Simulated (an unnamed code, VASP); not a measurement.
## One calculation of SiC, two programs

```xyz
4
Lattice="3.1367 0.0000 0.0000 -1.5683 2.7164 0.0000 0.0000 0.0000 4.9414" Properties=species:S:1:pos:R:3 pbc="T T T"
Si    0.0000    1.8110    0.0000
Si    1.5683    0.9055    2.4707
C     0.0000    1.8110    2.4707
C     1.5683    0.9055    4.9414
```

Alike in both runs: functional r2SCAN; k mesh 18 × 18 × 10; occupations gaussian, width 0.01 eV; no spin polarisation.

The unnamed code relaxed the structure, and its values are those at the end. VASP's run is a single point on that final structure, the one shown.

```csv
,VASP,unnamed code
version,VASP 6.6.1,unnamed code
potentials or method,"VASP PAW PBE potentials, release 64 (Si, C)","scalar-relativistic, plane waves, PAW"
plane-wave cutoff (eV),520,600
valence electrons in the cell,16,16
```

```tsv
	VASP	unnamed code	unnamed code less VASP
gap on the k mesh at the Fermi level (eV)	0.14	0.15	+0.004
least direct gap on the mesh (eV)	1.91	1.91	-0.002
pressure (GPa)	-0.3	0.0	+0.26
```

VASP's potentials were made for PBE, not for r2SCAN.

How long it took:

|  | unnamed code | VASP |
| --- | --- | --- |
| wall time | 13 s | not given |
| run on | 4 threads | 1 core |
| processor | Intel Xeon 6975P-C (Granite Rapids) | Intel Xeon Platinum 8559C (Emerald Rapids) |
| launch command | `dft run input.yaml --threads 4 --pin off --max-ram 10240MiB --backend cpu --events-out ev --progress --plain --runs-dir out` | `mpirun -np 1 vasp_std > vasp.out` |

Each run was timed once on a host shared with other jobs, which can slow it. The unnamed code's time covers its whole relaxation, of 6 steps. The unnamed code was a development build. These times show the scale of the cost.
